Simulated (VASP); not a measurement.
# TiAl (Pmma) in VASP: relaxation of cell and atoms with PBE

Aim: the relaxation of cell and atoms of TiAl with PBE.

All numbers are computed with VASP 6.6.1; they aren't measurements. Logs are shortened: lines on timing, memory, paths and dates and some standing lists are left out, and cuts for length are marked.

## Step 1: The cell of the first run

It takes space group Pmma (No. 51, orthorhombic). The conventional cell has a = 4.634 Å, b = 2.862 Å, c = 4.898 Å, α = 90.00°, β = 90.00°, γ = 90.00°. Ti (site symmetry mm2) has 4 Ti at 2.80 to 2.86 Å and 8 Al at 2.83 to 2.86 Å within 3.7 Å. Al (site symmetry mm2) has 4 Al at 2.81 to 2.86 Å and 8 Ti at 2.83 to 2.86 Å within 3.7 Å.

## Step 2: Relaxation of cell and atoms, PBE

INCAR reads:

```
SYSTEM = TiAl
ALGO = Fast
EDIFF = 1E-7
EDIFFG = -0.01
ENCUT = 600
GGA = PE
IBRION = 2
ISIF = 3
ISMEAR = 0
LASPH = .TRUE.
LCHARG = .FALSE.
LREAL = .FALSE.
LWAVE = .FALSE.
NELM = 100
NSW = 100
PREC = Accurate
SIGMA = 0.1
```

KPOINTS reads:

```
k-points
0
G
  10 16 10
  0 0 0
```

POSCAR reads:

```
TiAl
1.0
    4.6341122448      0.0000000000      0.0000000000
    0.0000000000      2.8621696039      0.0000000000
    0.0000000000      0.0000000000      4.8978079724
Ti Al
2 2
Direct
    0.2500000000      0.5000000000      0.6612433308
    0.7500000000      0.5000000000      0.3387566692
    0.7500000000      0.0000000000      0.8380590585
    0.2500000000      0.0000000000      0.1619409415
```

Potentials or basis: VASP PAW PBE potentials, release 64 (Ti_sv, Al).

Run with:

```sh
$ cat potpaw_PBE.64/Ti_sv/POTCAR potpaw_PBE.64/Al/POTCAR > POTCAR
$ mpirun -np 1 vasp_std > vasp.out
```

OUTCAR:

```text
SYSTEM = TiAl
   EDIFF = 1E-7
   EDIFFG = -0.01
   ENCUT = 600
   GGA = PE
   IBRION = 2
   ISIF = 3
   ISMEAR = 0
   LASPH = .TRUE.
   LREAL = .FALSE.
   NELM = 100
   NSW = 100
   PREC = Accurate

 ion  position               nearest neighbor table
   1  0.250  0.500  0.661-   2 2.80   2 2.80   4 2.83   4 2.83   4 2.84   4 2.84   3 2.86   3 2.86
                             3 2.86   3 2.86
   2  0.750  0.500  0.339-   1 2.80   1 2.80   3 2.83   3 2.83   3 2.84   3 2.84   4 2.86   4 2.86
                             4 2.86   4 2.86
   3  0.750  0.000  0.838-   4 2.81   4 2.81   2 2.83   2 2.83   2 2.84   2 2.84   1 2.86   1 2.86
                             1 2.86   1 2.86
   4  0.250  0.000  0.162-   3 2.81   3 2.81   1 2.83   1 2.83   1 2.84   1 2.84   2 2.86   2 2.86
                             2 2.86   2 2.86

  LATTYP: Found a simple orthorhombic cell.
 ALAT       =     2.8621696039
 B/A-ratio  =     1.6190907200
 C/A-ratio  =     1.7112221322

  Lattice vectors:

 A1 = (   0.0000000000,  -2.8621696039,   0.0000000000)
 A2 = (   4.6341122448,   0.0000000000,   0.0000000000)
 A3 = (   0.0000000000,   0.0000000000,   4.8978079724)

Analysis of symmetry for initial positions (statically):
=====================================================================
 Subroutine PRICEL returns:
 Original cell was already a primitive cell.

 Routine SETGRP: Setting up the symmetry group for a
 simple orthorhombic supercell.

 Subroutine GETGRP returns: Found  8 space group operations
 (whereof  4 operations were pure point group operations)
 out of a pool of  8 trial point group operations.

The static configuration has the point symmetry C_2h.
 The point group associated with its full space group is D_2h.

Analysis of symmetry for dynamics (positions and initial velocities):
=====================================================================
 Subroutine PRICEL returns:
 Original cell was already a primitive cell.

 Routine SETGRP: Setting up the symmetry group for a
 simple orthorhombic supercell.

 Subroutine GETGRP returns: Found  8 space group operations
 (whereof  4 operations were pure point group operations)
 out of a pool of  8 trial point group operations.

The dynamic configuration has the point symmetry C_2h.
 The point group associated with its full space group is D_2h.

 Subroutine INISYM returns: Found  8 space group operations
 (whereof  4 operations are pure point group operations),
 and found     1 'primitive' translations

----------------------------------------------------------------------------------------

                                     Primitive cell

  volume of cell :      64.9626

  direct lattice vectors                    reciprocal lattice vectors
     4.634112245  0.000000000  0.000000000     0.215791061  0.000000000  0.000000000
     0.000000000  2.862169604  0.000000000     0.000000000  0.349385305  0.000000000
     0.000000000  0.000000000  4.897807972     0.000000000  0.000000000  0.204172970

  length of vectors
     4.634112245  2.862169604  4.897807972     0.215791061  0.349385305  0.204172970

  position of ions in fractional coordinates (direct lattice)
     0.250000000  0.500000000  0.661243331
     0.750000000  0.500000000  0.338756669
     0.750000000  0.000000000  0.838059059
     0.250000000  0.000000000  0.161940941

  ion indices of the primitive-cell ions
   primitive index   ion index
                 1           1
                 2           2
                 3           3
                 4           4

----------------------------------------------------------------------------------------

 KPOINTS: k-points

Automatic generation of k-mesh.
 Grid dimensions read from file:
 generate k-points for:   10   16   10

 Generating k-lattice:

  Cartesian coordinates                     Fractional coordinates (reciprocal lattice)
     0.021579106  0.000000000  0.000000000     0.100000000  0.000000000  0.000000000
     0.000000000  0.021836582  0.000000000     0.000000000  0.062500000  0.000000000
     0.000000000  0.000000000  0.020417297     0.000000000  0.000000000  0.100000000

  Length of vectors
     0.021579106  0.021836582  0.020417297

  Shift w.r.t. Gamma in fractional coordinates (k-lattice)
     0.000000000  0.000000000  0.000000000

 Subroutine IBZKPT returns following result:
 ===========================================

 Found    324 irreducible k-points:

 Following reciprocal coordinates:
            Coordinates               Weight
  0.000000  0.000000  0.000000      1.000000
  0.100000  0.000000  0.000000      2.000000
  0.200000  0.000000  0.000000      2.000000
  0.300000  0.000000  0.000000      2.000000
  0.400000  0.000000  0.000000      2.000000
  0.500000  0.000000  0.000000      1.000000
[... 16 lines left out ...]
  0.400000  0.187500  0.000000      4.000000
  0.500000  0.187500  0.000000      2.000000
 [... further k-points ...]
   k-points           NKPTS =    324   k-points in BZ     NKDIM =    324   number of bands    NBANDS=     19
   number of dos      NEDOS =    301   number of ions     NIONS =      4
   total plane-waves  NPLWV =  38400
   dimension x,y,z NGX =    40 NGY =   24 NGZ =   40
   dimension x,y,z NGXF=    80 NGYF=   48 NGZF=   80
   ions per type =               2   2
   NGX,Y,Z   is equivalent  to a cutoff of  14.35, 13.94, 13.58 a.u.
   NGXF,Y,Z  is equivalent  to a cutoff of  28.70, 27.88, 27.15 a.u.
 SYSTEM =  TiAl
   PREC   = accura    normal or accurate (medium, high low for compatibility)
   ISTART =      0    job   : 0-new  1-cont  2-samecut
   ICHARG =      2    charge: 1-file 2-atom 10-const
   ISPIN  =      1    spin polarized calculation?
   LNONCOLLINEAR =      F non collinear calculations
   LSORBIT =      F    spin-orbit coupling
   LASPH  =      T    aspherical Exc in radial PAW
   ENCUT  =  600.0 eV  44.10 Ry    6.64 a.u.   9.26  5.72  9.78*2*pi/ulx,y,z
   NELM   =    100;   NELMIN=  2; NELMDL= -5     # of ELM steps
   EDIFF  = 0.1E-06   stopping-criterion for ELM
   LREAL  =      F    real-space projection
   EDIFFG = -.1E-01   stopping-criterion for IOM
   NSW    =    100    number of steps for IOM
   IBRION =      2    ionic relax: 0-MD 1-quasi-New 2-CG
   NFREE  =      1    steps in history (QN), initial steepest desc. (CG)
   ISIF   =      3    stress and relaxation
   ISYM   =      2    0-nonsym 1-usesym 2-fastsym
   POTIM  = 0.5000    time-step for ionic-motion
   TEBEG  =    0.0;   TEEND  =   0.0 temperature during run
   PSTRESS=    0.0 pullay stress
   NELECT =      30.0000    total number of electrons
   NUPDOWN=      -1.0000    fix difference up-down
   EMIN   =  10.00;   EMAX   =-10.00  energy-range for DOS
   EFERMI =   0.00;   METHOD = LEGACY
   ISMEAR =     0;   SIGMA  =   0.10  broadening in eV -4-tet -1-fermi 0-gaus
   EFERMI_NEDOS =   21; number of points for ismear=-14 and -15
   IALGO  =     68    algorithm
   IMIX   =      4    mixing-type and parameters
     AMIX     =   0.40;   BMIX     =  1.00
     AMIX_MAG =   1.60;   BMIX_MAG =  1.00
  volume/ion in A,a.u.               =      16.24       109.60
  Fermi-wavevector in a.u.,A,eV,Ry     =   1.265399  2.391257 21.786107  1.601234
  Thomas-Fermi vector in A             =   2.398654
   LORBIT       =      0    0 simple, 1 ext, 2 COOP (PROOUT), +10 PAW based schemes
   GGA     = PE    functional components
   LHFCALC =     F    Hartree Fock is set to
   AEXX    =    0.0000 exact exchange contribution
   IVDW    =     0    specifies the selected vdW correction
   LEPSILON=     F    determine dielectric tensor
   LRPA    =     F    only Hartree local field effects (RPA)
 conjugate gradient relaxation of ions
 non-spin polarized calculation
 RMM-DIIS sequential band-by-band and
 Gauss-broadening in eV      SIGMA  =   0.10
  energy-cutoff  :      600.00
  volume of cell :       64.96
 maximum number of plane-waves:      2192
 NGX is ok and might be reduce to    40

--------------------------------------- Ionic step        1  -------------------------------------------

 number of electron      30.0000001 magnetization

 Free energy of the ion-electron system (eV)
  ---------------------------------------------------
  ext. energy  EPLUGINS =         0.00000000
  ---------------------------------------------------
  free energy    TOTEN  =       -24.62190872 eV

  energy without entropy =      -24.60278547  energy(sigma->0) =      -24.61234710

------------------------ aborting loop because EDIFF is reached ----------------------------------------

  FORCE on cell =-STRESS in cart. coord.  units (eV):
  Direction    XX          YY          ZZ          XY          YZ          ZX
  --------------------------------------------------------------------------------------
  -------------------------------------------------------------------------------------
  Total       -0.1065295      0.0362468     -0.1384032      0.0000000      0.0000000      0.0000000
  in kB       -2.6273429      0.8939579     -3.4134453      0.0000000      0.0000000      0.0000000
  external PRESSURE =      -1.7156101 kB  Pullay stress =       0.0000000 kB

 VOLUME and BASIS-vectors are now :
 -----------------------------------------------------------------------------
  energy-cutoff  :      600.00
  volume of cell :       64.96
      direct lattice vectors                 reciprocal lattice vectors
     4.634112245  0.000000000  0.000000000     0.215791061  0.000000000  0.000000000
     0.000000000  2.862169604  0.000000000     0.000000000  0.349385305  0.000000000
     0.000000000  0.000000000  4.897807972     0.000000000  0.000000000  0.204172970
[... 77 lines left out ...]
 POSITION                                       TOTAL-FORCE (eV/Angst)
 -----------------------------------------------------------------------------------
      1.15712      1.43168      3.23296        -0.000000     -0.000000     -0.004996
      3.47137      1.43168      1.65713        -0.000000     -0.000000      0.004996
      3.47137      0.00000      4.09896         0.000000     -0.000000      0.012856
      1.15712      0.00000      0.79112        -0.000000      0.000000     -0.012856
 -----------------------------------------------------------------------------------
    total drift:                                0.000000      0.000000      0.000000

  FREE ENERGIE OF THE ION-ELECTRON SYSTEM (eV)
  ---------------------------------------------------
  free  energy   TOTEN  =       -24.6221127332 eV

  energy  without entropy=      -24.6030670811  energy(sigma->0) =      -24.61258991

--------------------------------------- Ionic step        4  -------------------------------------------

 number of electron      30.0000003 magnetization

 Free energy of the ion-electron system (eV)
  ---------------------------------------------------
  ext. energy  EPLUGINS =         0.00000000
  ---------------------------------------------------
  free energy    TOTEN  =       -24.62216648 eV

  energy without entropy =      -24.60313361  energy(sigma->0) =      -24.61265005

 E-fermi :   8.3819     XC(G=0): -11.0389

 val. band max:        8.3812756863   @ k =   0.5000   0.3750   0.4000
 cond. band min:       8.3827490936   @ k =   0.4000   0.3125   0.5000
 fundamental gap:      0.0014734073
 Fermi energy:         8.3818749786

 k-point     1 :       0.0000    0.0000    0.0000
  band No.  band energies     occupation
      1     -48.2791      2.00000
      2     -48.2142      2.00000
      3     -24.7022      2.00000
      4     -24.6607      2.00000
      5     -24.5336      2.00000
      6     -24.3692      2.00000
[... 11 lines left out ...]
     18      10.1620      0.00000
     19      10.3365      0.00000
[... 485 lines left out ...]
 k-point    24 :       0.5000    0.1875    0.0000
  band No.  band energies     occupation
      1     -48.2320      2.00000
      2     -48.2320      2.00000
      3     -24.6840      2.00000
      4     -24.6840      2.00000
      5     -24.4217      2.00000
      6     -24.4217      2.00000
[... 11 lines left out ...]
     18       9.4912      0.00000
     19      10.3861      0.00000

 [... further k-points ...]

------------------------ aborting loop because EDIFF is reached ----------------------------------------

  FORCE on cell =-STRESS in cart. coord.  units (eV):
  Direction    XX          YY          ZZ          XY          YZ          ZX
  --------------------------------------------------------------------------------------
  -------------------------------------------------------------------------------------
  Total       -0.0043300     -0.0044125      0.0153697      0.0000000      0.0000000     -0.0000000
  in kB       -0.1069599     -0.1089967      0.3796583      0.0000000      0.0000000     -0.0000000
  external PRESSURE =       0.0545672 kB  Pullay stress =       0.0000000 kB

 VOLUME and BASIS-vectors are now :
 -----------------------------------------------------------------------------
  energy-cutoff  :      600.00
  volume of cell :       64.86
      direct lattice vectors                 reciprocal lattice vectors
     4.627655798  0.000000000  0.000000000     0.216092130  0.000000000 -0.000000000
     0.000000000  2.866425088  0.000000000     0.000000000  0.348866609  0.000000000
     0.000000000  0.000000000  4.889679323     0.000000000  0.000000000  0.204512389

 POSITION                                       TOTAL-FORCE (eV/Angst)
 -----------------------------------------------------------------------------------
      1.15691      1.43321      3.23228        -0.000000      0.000000     -0.000210
      3.47074      1.43321      1.65740         0.000000      0.000000      0.000210
      3.47074      0.00000      4.09947         0.000000      0.000000      0.006262
      1.15691      0.00000      0.79021        -0.000000      0.000000     -0.006262
 -----------------------------------------------------------------------------------
    total drift:                                0.000000      0.000000     -0.000000

  FREE ENERGIE OF THE ION-ELECTRON SYSTEM (eV)
  ---------------------------------------------------
  free  energy   TOTEN  =       -24.6221664798 eV

  energy  without entropy=      -24.6031336141  energy(sigma->0) =      -24.61265005

 reached required accuracy - stopping structural energy minimisation
```

Wall time 37 min (1 thread of Intel Xeon 8259CL, shared host); peak memory 0.57 GiB.

Results:

```
Free energy                           : -24.6222 eV
Relaxed volume                        : 16.22 Å³/atom
Relaxed cell                          : a = 4.628 Å, b = 2.866 Å, c = 4.890 Å, α = 90.00°, β = 90.00°, γ = 90.00°
Space group after relaxing (to 0.1 Å) : Pmma (No. 51)
Energy gained by relaxing             : 0.1 meV/atom
Ionic steps                           : 4
Pressure after relaxing               : 0.0 GPa
Largest force after relaxing          : 0.006 eV/Å
Band gap on the k mesh                : zero (bands 15 and 16 overlap by 0.73 eV)
```

Forces on the atoms (eV/Å):
```
Ti   0.000  0.000  0.000
Ti   0.000  0.000  0.000
Al   0.000  0.000  0.006
Al   0.000  0.000 -0.006
```

The path:
| step | energy change (eV) | largest force (eV/Å) | pressure (GPa) | volume (Å³) |
| --- | --- | --- | --- | --- |
| 1 | 0.0000 | 0.0172 | -0.17 | 64.96 |
| 2 | -0.0002 | 0.0126 | 0.11 | 64.80 |
| 3 | -0.0002 | 0.0129 | 0.10 | 64.81 |
| 4 | -0.0003 | 0.0063 | 0.01 | 64.86 |

Final structure:
```
CELL_PARAMETERS angstrom
4.62766 0.00000 0.00000
0.00000 2.86643 0.00000
0.00000 0.00000 4.88968
ATOMIC_POSITIONS crystal
Ti 0.25000 0.50000 0.66104
Ti 0.75000 0.50000 0.33896
Al 0.75000 0.00000 0.83839
Al 0.25000 0.00000 0.16161
```

Levels at points of the mesh, in eV from the Fermi level:
```
           k point  band 12  band 13  band 14  band 15  band 16  band 17  band 18  band 19
(0.00, 0.00, 0.00)    -2.56    -1.38    -0.93    -0.57     0.69     1.39     1.78     1.95
(0.50, 0.00, 0.00)    -2.21    -1.47    -1.47    -0.23    -0.23     1.71     1.72     1.78
(0.00, 0.50, 0.00)    -2.30    -2.17    -1.45     0.07     0.56     1.00     2.04     2.21
(0.50, 0.50, 0.00)    -3.14    -2.03    -2.03     0.03     0.03     1.92     1.92     2.31
(0.00, 0.00, 0.50)    -2.42    -1.72    -0.61    -0.34     0.37     1.40     1.86     2.03
(0.50, 0.00, 0.50)    -4.53    -0.44    -0.44    -0.18    -0.18     1.59     1.59     2.14
(0.00, 0.50, 0.50)    -2.54    -1.83    -0.78    -0.33    -0.05     0.50     0.59     1.66
(0.50, 0.50, 0.50)    -2.36    -1.51    -1.51    -0.37    -0.37     0.76     0.76     1.46
```
